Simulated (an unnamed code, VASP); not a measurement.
# Two plane-wave programs on V

```
V
1.0
     2.57374    0.00000    0.00000
    -1.28687    2.22892    0.00000
     0.00000    0.00000    4.64195
V
2
Direct
  0.33333 0.66667 0.25000
  0.66667 0.33333 0.75000
```

Alike in both runs: task single point; functional PBEsol; k mesh 30 × 30 × 14; occupations gaussian, width 0.1 eV; no spin polarisation.

```csv
,VASP,unnamed code
version,VASP 6.6.1,unnamed code
potentials or method,"VASP PAW PBE potentials, release 64 (V_sv)","scalar-relativistic, plane waves, PAW"
plane-wave cutoff (eV),500,420
valence electrons in the cell,26,26
```

```csv
,VASP,unnamed code,unnamed code less VASP
gap on the k mesh at the Fermi level (eV),none,none,-
pressure (GPa),0.0,0.0,-0.02
"traceless stress, the component that is largest in VASP (GPa)",0.05,0.02,-0.032
```

VASP's potentials were made for PBE, not for PBEsol. A gap of «none» marks a metal or a gap that the smearing closes. The functional is the same, so the differences come from potentials, cutoffs and numerics.

Cost of the runs:

- unnamed code: 14 s of wall time on 2 threads of an Arm Neoverse N1, started by `dft run input.yaml --threads 2 --pin off --max-ram 5120MiB --backend cpu --events-out ev --progress --plain --runs-dir out`.

Each run was timed once on a shared host, so it is rough. A time includes anything else that the run computed. The unnamed code was a development build.
